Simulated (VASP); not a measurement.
# O (Fmmm) in VASP: a series of runs, part 2 of 3

VASP 6.6.1. The steps go on from the part before.

### 4 Single point, LDA (9.15 Å³/atom)

Input file INCAR:

```
SYSTEM = O
ALGO     = Normal         ! electronic algorithm
EDIFF    = 1E-7           ! SCF threshold, eV
ENCUT    = 520            ! plane-wave cutoff, eV
ISIF     = 2              ! what is computed and relaxed
ISMEAR   = 0              ! smearing method
LASPH    = .True.         ! aspherical terms in the spheres
LCHARG   = .False.        ! write CHGCAR
LREAL    = .False.        ! projectors in reciprocal space
LWAVE    = .False.        ! write WAVECAR
NBANDS   = 13             ! bands
NELM     = 80             ! most SCF steps
PREC     = Accurate       ! precision mode
SIGMA    = 0.15           ! smearing width, eV
```

Input file KPOINTS:

```
k-points
0
Gamma
  22 22 22
  0 0 0
```

Input file POSCAR:

```
O
1.0
    0.0000000000      1.6370534728      3.4379373112
    1.6264851007      0.0000000000      3.4379373112
    1.6264851007      1.6370534728      0.0000000000
O
2
Direct
    0.0808467867      0.0808467867      0.9191532133
    0.9191532133      0.9191532133      0.0808467867
```

Potentials or basis: VASP PAW LDA potentials, release 64 (O).

Run with:

```console
> cat potpaw_LDA.64/O/POTCAR > POTCAR
> mpirun -np 1 vasp_std > vasp.out
```

OUTCAR:

```text
SYSTEM = O
   EDIFF = 1E-7
   ENCUT = 520
   ISIF = 2
   ISMEAR = 0
   LASPH = .True.
   LREAL = .False.
   NELM = 80
   PREC = Accurate

 ion  position               nearest neighbor table
   1  0.081  0.081  0.919-   2 1.11
   2  0.919  0.919  0.081-   1 1.11

  LATTYP: Found a face centered orthorhombic cell.
 ALAT       =     3.2529702014
 B/A-ratio  =     1.0064976753
 C/A-ratio  =     2.1137219823

  Lattice vectors:

 A1 = (   0.0000000000,   1.6370534728,   3.4379373112)
 A2 = (   1.6264851007,   0.0000000000,   3.4379373112)
 A3 = (   1.6264851007,   1.6370534728,   0.0000000000)

Analysis of symmetry for initial positions (statically):
=====================================================================
 Subroutine PRICEL returns:
 Original cell was already a primitive cell.

 Routine SETGRP: Setting up the symmetry group for a
 face centered orthorhombic supercell.

 Subroutine GETGRP returns: Found  8 space group operations
 (whereof  8 operations were pure point group operations)
 out of a pool of  8 trial point group operations.

The static configuration has the point symmetry D_2h.

Analysis of symmetry for dynamics (positions and initial velocities):
=====================================================================
 Subroutine PRICEL returns:
 Original cell was already a primitive cell.

 Routine SETGRP: Setting up the symmetry group for a
 face centered orthorhombic supercell.

 Subroutine GETGRP returns: Found  8 space group operations
 (whereof  8 operations were pure point group operations)
 out of a pool of  8 trial point group operations.

The dynamic configuration has the point symmetry D_2h.

 Subroutine INISYM returns: Found  8 space group operations
 (whereof  8 operations are pure point group operations),
 and found     1 'primitive' translations

----------------------------------------------------------------------------------------

                                     Primitive cell

  volume of cell :      18.3080

  direct lattice vectors                    reciprocal lattice vectors
     0.000000000  1.637053473  3.437937311    -0.307411362  0.305426798  0.145436043
     1.626485101  0.000000000  3.437937311     0.307411362 -0.305426798  0.145436043
     1.626485101  1.637053473  0.000000000     0.307411362  0.305426798 -0.145436043

  length of vectors
     3.807802126  3.803270532  2.307682356     0.457098367  0.457098367  0.457098367

  position of ions in fractional coordinates (direct lattice)
     0.080846787  0.080846787  0.919153213
     0.919153213  0.919153213  0.080846787

  ion indices of the primitive-cell ions
   primitive index   ion index
                 1           1
                 2           2

----------------------------------------------------------------------------------------

 KPOINTS: k-points

Automatic generation of k-mesh.
 Grid dimensions read from file:
 generate k-points for:   22   22   22

 Generating k-lattice:

  Cartesian coordinates                     Fractional coordinates (reciprocal lattice)
[... 39 lines left out ...]
  0.500000  0.045455  0.000000      8.000000
 -0.454545  0.045455  0.000000      8.000000
 [... further k-points ...]
   k-points           NKPTS =   1530   k-points in BZ     NKDIM =   1530   number of bands    NBANDS=     13
   number of dos      NEDOS =    301   number of ions     NIONS =      2
   total plane-waves  NPLWV =  14112
   dimension x,y,z NGX =    28 NGY =   28 NGZ =   18
   dimension x,y,z NGXF=    56 NGYF=   56 NGZF=   36
   ions per type =               2
   NGX,Y,Z   is equivalent  to a cutoff of  12.22, 12.24, 12.97 a.u.
   NGXF,Y,Z  is equivalent  to a cutoff of  24.45, 24.48, 25.93 a.u.
 SYSTEM =  O
   PREC   = accura    normal or accurate (medium, high low for compatibility)
   ISTART =      0    job   : 0-new  1-cont  2-samecut
   ICHARG =      2    charge: 1-file 2-atom 10-const
   ISPIN  =      1    spin polarized calculation?
   LNONCOLLINEAR =      F non collinear calculations
   LSORBIT =      F    spin-orbit coupling
   LASPH  =      T    aspherical Exc in radial PAW
   ENCUT  =  520.0 eV  38.22 Ry    6.18 a.u.   7.08  7.07  4.29*2*pi/ulx,y,z
   NELM   =     80;   NELMIN=  2; NELMDL= -5     # of ELM steps
   EDIFF  = 0.1E-06   stopping-criterion for ELM
   LREAL  =      F    real-space projection
   EDIFFG = 0.1E-05   stopping-criterion for IOM
   NSW    =      0    number of steps for IOM
   IBRION =     -1    ionic relax: 0-MD 1-quasi-New 2-CG
   NFREE  =      0    steps in history (QN), initial steepest desc. (CG)
   ISIF   =      2    stress and relaxation
   ISYM   =      2    0-nonsym 1-usesym 2-fastsym
   POTIM  = 0.5000    time-step for ionic-motion
   TEBEG  =    0.0;   TEEND  =   0.0 temperature during run
   PSTRESS=    0.0 pullay stress
   NELECT =      12.0000    total number of electrons
   NUPDOWN=      -1.0000    fix difference up-down
   EMIN   =  10.00;   EMAX   =-10.00  energy-range for DOS
   EFERMI =   0.00;   METHOD = LEGACY
   ISMEAR =     0;   SIGMA  =   0.15  broadening in eV -4-tet -1-fermi 0-gaus
   EFERMI_NEDOS =   21; number of points for ismear=-14 and -15
   IALGO  =     38    algorithm
   IMIX   =      4    mixing-type and parameters
     AMIX     =   0.40;   BMIX     =  1.00
     AMIX_MAG =   1.60;   BMIX_MAG =  1.00
  volume/ion in A,a.u.               =       9.15        61.77
  Fermi-wavevector in a.u.,A,eV,Ry     =   1.422072  2.687327 27.514912  2.022289
  Thomas-Fermi vector in A             =   2.542815
   LORBIT       =      0    0 simple, 1 ext, 2 COOP (PROOUT), +10 PAW based schemes
   GGA     = CA    functional components
   LHFCALC =     F    Hartree Fock is set to
   AEXX    =    0.0000 exact exchange contribution
   IVDW    =     0    specifies the selected vdW correction
   LEPSILON=     F    determine dielectric tensor
   LRPA    =     F    only Hartree local field effects (RPA)
 non-spin polarized calculation
 Gauss-broadening in eV      SIGMA  =   0.15
  energy-cutoff  :      520.00
  volume of cell :       18.31
 maximum number of plane-waves:       508
   NGX = 15   NGY = 15   NGZ =  9

 number of electron      11.9999993 magnetization

 Free energy of the ion-electron system (eV)
  ---------------------------------------------------
  ext. energy  EPLUGINS =         0.00000000
  ---------------------------------------------------
  free energy    TOTEN  =       -10.46451784 eV

  energy without entropy =      -10.45510477  energy(sigma->0) =      -10.45981130

 E-fermi :   2.5483     XC(G=0): -11.2045

 val. band max:        2.5469229398   @ k =   0.2273   0.0000   0.2273
 cond. band min:       2.5532044990   @ k =   0.3636   0.1364   0.1818
 fundamental gap:      0.0062815591
 Fermi energy:         2.5482640772

 k-point     1 :       0.0000    0.0000    0.0000
  band No.  band energies     occupation
      1     -28.4015      2.00000
      2     -11.7894      2.00000
      3      -8.0678      2.00000
      4      -4.4386      2.00000
      5      -4.4209      2.00000
      6       4.0516      0.00000
      7       4.0690      0.00000
      8      12.6867      0.00000
      9      15.6310      0.00000
     10      16.2205      0.00000
     11      21.7965      0.00000
     12      22.8973      0.00000
     13      27.9152      0.00000
[... 354 lines left out ...]
  band No.  band energies     occupation
      1     -27.5468      2.00000
      2     -11.0888      2.00000
      3      -9.1307      2.00000
      4      -5.7585      2.00000
      5      -3.9970      2.00000
      6       0.2410      2.00000
      7       4.5841      0.00000
      8      13.8907      0.00000
      9      18.1128      0.00000
     10      19.1387      0.00000
     11      20.2115      0.00000
     12      21.4158      0.00000
     13      29.3081      0.00000

 [... further k-points ...]

------------------------ aborting loop because EDIFF is reached ----------------------------------------

  FORCE on cell =-STRESS in cart. coord.  units (eV):
  Direction    XX          YY          ZZ          XY          YZ          ZX
  --------------------------------------------------------------------------------------
  -------------------------------------------------------------------------------------
  Total       -0.2998905     -0.3130934     13.9875517      0.0000000      0.0000000      0.0000000
  in kB      -26.2441387    -27.3995604   1224.0844586      0.0000000      0.0000000      0.0000000
  external PRESSURE =     390.1469198 kB  Pullay stress =       0.0000000 kB

 VOLUME and BASIS-vectors are now :
 -----------------------------------------------------------------------------
  energy-cutoff  :      520.00
  volume of cell :       18.31
      direct lattice vectors                 reciprocal lattice vectors
     0.000000000  1.637053473  3.437937311    -0.307411362  0.305426798  0.145436043
     1.626485101  0.000000000  3.437937311     0.307411362 -0.305426798  0.145436043
     1.626485101  1.637053473  0.000000000     0.307411362  0.305426798 -0.145436043

 POSITION                                       TOTAL-FORCE (eV/Angst)
 -----------------------------------------------------------------------------------
      1.62649      1.63705      0.55589         0.000000      0.000000     12.346527
      1.62649      1.63705      6.31998         0.000000      0.000000    -12.346527
 -----------------------------------------------------------------------------------
    total drift:                               -0.000000     -0.000000      0.000000

  FREE ENERGIE OF THE ION-ELECTRON SYSTEM (eV)
  ---------------------------------------------------
  free  energy   TOTEN  =       -10.4645178354 eV

  energy  without entropy=      -10.4551047653  energy(sigma->0) =      -10.45981130
```

It took 5.2 min on 1 thread of Intel Xeon 6975P-C (Granite Rapids), shared host; peak memory 0.35 GiB.

Results:

| Item | Value |
| --- | --- |
| Free energy | -10.4645 eV |
| Pressure | 39.0 GPa |
| Largest force | 12.347 eV/Å |
| Band gap on the k mesh | zero (bands 6 and 7 overlap by 3.06 eV) |

Forces on the atoms (eV/Å):
```
O     0.000   0.000  12.347
O     0.000   0.000 -12.347
```

Levels at points of the mesh, in eV from the Fermi level:
| k point | band 4 | band 5 | band 6 | band 7 | band 8 | band 9 |
| --- | --- | --- | --- | --- | --- | --- |
| (0.00, 0.00, 0.00) | -6.99 | -6.97 | 1.50 | 1.52 | 10.14 | 13.08 |
| (0.50, 0.00, 0.00) | -8.32 | -6.55 | -2.30 | 2.04 | 11.29 | 16.04 |
| (0.50, 0.50, 0.00) | -7.08 | -7.06 | 1.79 | 1.80 | 8.36 | 9.63 |
| (0.50, 0.00, 0.50) | -10.41 | -7.23 | -1.70 | -0.90 | 9.71 | 13.32 |
| (0.00, 0.50, 0.50) | -10.45 | -7.21 | -1.74 | -0.87 | 9.70 | 13.29 |

Caveat: the standard files for N, O and F lose accuracy on very short bonds; spin is off for a triplet molecule; the stress differs along the axes, from -3 to 122 GPa; forces of over 1 eV/Å act on the atoms, so gaps and moduli don't describe the material at rest.

### 5 Single point, LDA (9.15 Å³/atom)

Input file INCAR:

```
  PREC = Accurate
  ENCUT = 520
  EDIFF = 1E-7
  ISMEAR = 0
  SIGMA = 0.15
  LREAL = F
  LASPH = T
  NELM = 80
  ALGO = Normal
  ISIF = 2
  LWAVE = F
  LCHARG = F
  NBANDS = 13
```

Input file KPOINTS:

```
Automatic mesh
0
Gamma
  22 22 22
```

Input file POSCAR:

```
O
1.0
    0.0000000000      1.5516569213      3.8267692746
    1.5416398461      0.0000000000      3.8267692746
    1.5416398461      1.5516569213      0.0000000000
O
2
Direct
    0.0808467867      0.0808467867      0.9191532133
    0.9191532133      0.9191532133      0.0808467867
```

Potentials or basis: VASP PAW LDA potentials, release 64 (O).

Run with:

```console
> cat potpaw_LDA.64/O/POTCAR > POTCAR
> mpirun -np 1 vasp_std > vasp.out
```

OUTCAR:

```text
PREC = Accurate
   ENCUT = 520
   EDIFF = 1E-7
   ISMEAR = 0
   LREAL = F
   LASPH = T
   NELM = 80
   ISIF = 2

 ion  position               nearest neighbor table
   1  0.081  0.081  0.919-   2 1.24
   2  0.919  0.919  0.081-   1 1.24

  LATTYP: Found a face centered orthorhombic cell.
 ALAT       =     3.0832796922
 B/A-ratio  =     1.0064976753
 C/A-ratio  =     2.4822719031

  Lattice vectors:

 A1 = (   0.0000000000,   1.5516569213,   3.8267692746)
 A2 = (   1.5416398461,   0.0000000000,   3.8267692746)
 A3 = (   1.5416398461,   1.5516569213,   0.0000000000)

Analysis of symmetry for initial positions (statically):
=====================================================================
 Subroutine PRICEL returns:
 Original cell was already a primitive cell.

 Routine SETGRP: Setting up the symmetry group for a
 face centered orthorhombic supercell.

 Subroutine GETGRP returns: Found  8 space group operations
 (whereof  8 operations were pure point group operations)
 out of a pool of  8 trial point group operations.

[... 173 lines left out ...]
      3      -7.5348      2.00000
      4      -2.1657      2.00000
      5      -2.1417      2.00000
      6       3.7094      0.00000
      7       3.7293      0.00000
      8      11.2420      0.00000
      9      13.2279      0.00000
     10      14.7169      0.00000
     11      22.2310      0.00000
     12      23.5345      0.00000
     13      29.8018      0.00000
[... 354 lines left out ...]
  band No.  band energies     occupation
      1     -24.2913      2.00000
      2     -11.9045      2.00000
      3      -8.4897      2.00000
      4      -5.2856      2.00000
      5      -1.5121      2.00000
      6      -1.2833      2.00000
      7       4.2706      0.00000
      8      10.5074      0.00000
      9      17.1156      0.00000
     10      17.9891      0.00000
     11      21.5697      0.00000
     12      22.7785      0.00000
     13      29.7726      0.00000

 [... further k-points ...]

------------------------ aborting loop because EDIFF is reached ----------------------------------------

  FORCE on cell =-STRESS in cart. coord.  units (eV):
  Direction    XX          YY          ZZ          XY          YZ          ZX
  --------------------------------------------------------------------------------------
  -------------------------------------------------------------------------------------
  Total        1.5292549      1.5354568     -2.1048731      0.0000000      0.0000000      0.0000000
  in kB      133.8287926    134.3715388   -184.2025355      0.0000000      0.0000000      0.0000000
  external PRESSURE =      27.9992653 kB  Pullay stress =       0.0000000 kB

 VOLUME and BASIS-vectors are now :
 -----------------------------------------------------------------------------
  energy-cutoff  :      520.00
  volume of cell :       18.31
      direct lattice vectors                 reciprocal lattice vectors
     0.000000000  1.551656921  3.826769275    -0.324329967  0.322236181  0.130658517
     1.541639846  0.000000000  3.826769275     0.324329967 -0.322236181  0.130658517
     1.541639846  1.551656921  0.000000000     0.324329967  0.322236181 -0.130658517

 POSITION                                       TOTAL-FORCE (eV/Angst)
 -----------------------------------------------------------------------------------
      1.54164      1.55166      0.61876         0.000000      0.000000     -1.583640
      1.54164      1.55166      7.03477         0.000000      0.000000      1.583640
 -----------------------------------------------------------------------------------
    total drift:                                0.000000     -0.000000      0.000000

  FREE ENERGIE OF THE ION-ELECTRON SYSTEM (eV)
  ---------------------------------------------------
  free  energy   TOTEN  =       -10.9599282938 eV

  energy  without entropy=      -10.9514890587  energy(sigma->0) =      -10.95570868
```

OSZICAR:

```text
N       E                     dE             d eps       ncg     rms          rms(c)
DAV:   1     0.351210575661E+02    0.35121E+02   -0.66898E+03 40630   0.882E+02
DAV:   2    -0.101405266338E+02   -0.45262E+02   -0.43029E+02 49862   0.189E+02
DAV:   3    -0.112994683108E+02   -0.11589E+01   -0.11537E+01 46888   0.269E+01
DAV:   4    -0.113022319771E+02   -0.27637E-02   -0.27636E-02 45525   0.159E+00
DAV:   5    -0.113022407359E+02   -0.87588E-05   -0.87588E-05 47895   0.816E-02    0.450E+00
DAV:   6    -0.110255910618E+02    0.27665E+00   -0.26425E-01 43315   0.453E+00    0.235E+00
DAV:   7    -0.109595491633E+02    0.66042E-01   -0.21296E-01 46065   0.403E+00    0.473E-01
DAV:   8    -0.109600149059E+02   -0.46574E-03   -0.17793E-02 41585   0.111E+00    0.557E-02
DAV:   9    -0.109599311594E+02    0.83747E-04   -0.36020E-04 45005   0.167E-01    0.267E-02
DAV:  10    -0.109599284557E+02    0.27037E-05   -0.15814E-05 47380   0.410E-02    0.455E-03
DAV:  11    -0.109599285038E+02   -0.48179E-07   -0.27161E-06 43820   0.154E-02    0.308E-03
DAV:  12    -0.109599282945E+02    0.20931E-06   -0.52534E-07 43790   0.617E-03    0.651E-04
DAV:  13    -0.109599282938E+02    0.74795E-09   -0.28151E-08 22260   0.152E-03
   1 F= -.10959928E+02 E0= -.10955709E+02  d E =-.843924E-02
```

Run time: 4.7 min. Hardware: 1 thread of Intel Xeon 6975P-C (Granite Rapids), shared host; peak memory 0.36 GiB.

Results:

```
Free energy            : -10.9599 eV
Pressure               : 2.8 GPa
Largest force          : 1.584 eV/Å
Band gap on the k mesh : zero (bands 6 and 7 overlap by 3.76 eV)
```

Forces on the atoms (eV/Å):
```
O    0.000  0.000 -1.584
O    0.000  0.000  1.584
```

Caveat: the standard files for N, O and F lose accuracy on very short bonds; spin is off for a triplet molecule; the stress differs along the axes, from -18 to 13 GPa; forces of over 1 eV/Å act on the atoms, so gaps and moduli don't describe the material at rest.

(Part 2 of 3 ends here.)
